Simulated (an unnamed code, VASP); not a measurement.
**Two plane-wave programs on B2Ru3**

```
B Ru
1.0
     3.67730    0.00000    0.00000
    -1.83865    3.18463    0.00000
     0.00000    0.00000    4.86014
B Ru
2 3
Direct
  0.33333 0.66667 0.21556
  0.66667 0.33333 0.78444
  0.33333 0.66667 0.67271
  0.66667 0.33333 0.32729
  0.00000 0.00000 0.00000
```

Alike in both runs: functional PBE; k mesh 5 × 5 × 4; occupations gaussian, width 0.2 eV; no spin polarisation.

The unnamed code relaxed the structure, and its values are those at the end. VASP's run is a single point on that final structure, the one shown.

```csv
,VASP,unnamed code
version,VASP 6.6.1,unnamed code
potentials or method,"VASP PAW PBE potentials, release 64 (B, Ru_pv)","scalar-relativistic, plane waves, PAW"
plane-wave cutoff (eV),500,420
valence electrons in the cell,48,54
```

```csv
,VASP,unnamed code,unnamed code less VASP
gap on the k mesh at the Fermi level (eV),none,none,-
pressure (GPa),-0.1,-0.1,-0.04
rms of the force components (eV/Å),0.001,0.003,+0.0018
```

A gap of «none» marks a metal or a gap that the smearing closes. With one functional, cell and mesh, what is left measures potentials, basis and numerics. VASP's potentials hold 48 valence electrons a cell and the unnamed code's 54, so a difference there can come from the potentials and not from the codes.

The k mesh is coarse, so the values compare programs but aren't converged.

Cost of the runs:

- unnamed code: 20 s of wall time on 1 thread of an Intel Xeon Platinum 8259CL (Skylake/Cascade Lake), started by `dft run input.yaml --threads 1 --pin off --max-ram 2560MiB --backend cpu --events-out ev --progress --plain --runs-dir out`.

Each run was timed once on a shared host, so it is rough. The unnamed code's time covers its whole relaxation, of 9 steps. The unnamed code was a development build. These times show the scale of the cost.
